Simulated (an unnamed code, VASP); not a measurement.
**RuBrF3: VASP beside the unnamed code**

```
CELL_PARAMETERS angstrom
4.17676 0.00000 0.00000
0.00000 4.17676 0.00000
0.00000 0.00000 4.17676
ATOMIC_POSITIONS crystal
Ru 0.50000 0.50000 0.50000
Br 0.00000 0.00000 0.00000
F 0.00000 0.50000 0.50000
F 0.50000 0.00000 0.50000
F 0.50000 0.50000 0.00000
```

Change from the starting cell: species swapped into the CsHgF3 type (Pm-3m, No. 221).

Alike in both runs: functional PBE; k mesh 4 × 4 × 4; occupations gaussian, width 0.1 eV; collinear spin.

The unnamed code relaxed the structure, and its values are those at the end. VASP's run is a single point on that final structure, the one shown.

```csv
,VASP,unnamed code
version,VASP 6.6.1,unnamed code
potentials or method,"VASP PAW PBE potentials, release 64 (Ru_sv, Br, F)","scalar-relativistic, plane waves, PAW"
plane-wave cutoff (eV),700,420
valence electrons in the cell,44,44
```

|  | VASP | unnamed code | unnamed code less VASP |
| --- | --- | --- | --- |
| gap on the k mesh at the Fermi level (eV) | none | none | - |
| pressure (GPa) | -0.7 | 0.1 | +0.82 |
| net moment per atom (μB) | 0.44 | 0.66 | +0.216 |
| size of the moment on the site where the two differ most (μB) | 0.10 | 0.71 | +0.615 |

The net moments are unlike, so the other rows may belong to different states. Site moments also hang on the region over which each program counts them. A gap of «none» marks a metal or a gap that the smearing closes.

The k mesh is coarse, so the values compare programs but aren't converged.

Time and hardware:

|  | VASP | unnamed code |
| --- | --- | --- |
| wall time | not given | 38 s |
| run on | 1 core | 1 thread |
| processor | Intel Xeon Platinum 8375C (Ice Lake) | Intel Xeon at 2.5 GHz (Skylake/Cascade Lake) |
| launch command | `mpirun -np 1 vasp_std > vasp.out` | `dft run input.yaml --threads 1 --pin off --max-ram 2560MiB --backend cpu --events-out ev --progress --plain --runs-dir out` |

Each time is that of a single run on a host shared with other jobs, which can slow it. The unnamed code's time covers its whole relaxation, of 6 steps. The unnamed code was a development build.
